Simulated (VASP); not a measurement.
Set up this calculation in VASP 6.6.1, as the native input.

- Task: single point
- Functional: PBE
- Potentials or basis: VASP PAW PBE potentials, release 64 (Si, O)
- Cutoff: 600 eV
- k mesh: 6 × 6 × 5
- Occupations: fermi-dirac, width 0.01 eV
- Spin: no spin polarisation
- Dipole correction: no
- Further INCAR settings: ALGO = Normal; EDIFF = 1e-06; NBANDS = 34

The structure of SiO2 lies in POSCAR:

```
SiO2
1.0
    4.9163600000      0.0000000000      0.0000000000
   -2.4581800000      4.2576926541      0.0000000000
    0.0000000000      0.0000000000      5.4084000000
Si O
3 6
Direct
    0.4658369418      0.0000000000      0.6666666667
    0.0000000000      0.4658369418      0.3333333333
    0.5341630582      0.5341630582      0.0000000000
    0.4101565706      0.2743643731      0.7792849207
    0.7256356269      0.1357921974      0.4459515874
    0.8642078026      0.5898434294      0.1126182541
    0.2743643731      0.4101565706      0.2207150793
    0.1357921974      0.7256356269      0.5540484126
    0.5898434294      0.8642078026      0.8873817459
```

These files were run (other wordings do the same):

INCAR

```
SYSTEM = SiO2
ALGO = Normal
EDIFF = 1E-6
ENCUT = 600
GGA = PE
GGA_COMPAT = .FALSE.
ISIF = 2
ISMEAR = -1
LASPH = .TRUE.
LCHARG = .FALSE.
LREAL = .FALSE.
LWAVE = .FALSE.
NBANDS = 34
NELM = 120
PREC = Accurate
SIGMA = 0.01
```

KPOINTS

```
k-points
0
G
  6 6 5
  0 0 0
```

Potentials or basis: VASP PAW PBE potentials, release 64 (Si, O).

The run is started by

```sh
$ cat potpaw_PBE.64/Si/POTCAR potpaw_PBE.64/O/POTCAR > POTCAR
$ mpirun -np 1 vasp_std > vasp.out
```

It gave:

The pressure is 2.1 GPa. The largest force is 0.013 eV/Å. The band gap on the k mesh is 5.84 eV (least direct gap 6.12 eV).

Wall time 2.9 min on 1 thread of Intel(R) Xeon(R) Processor (Emerald Rapids) (shared host), peak memory 0.3 GiB.
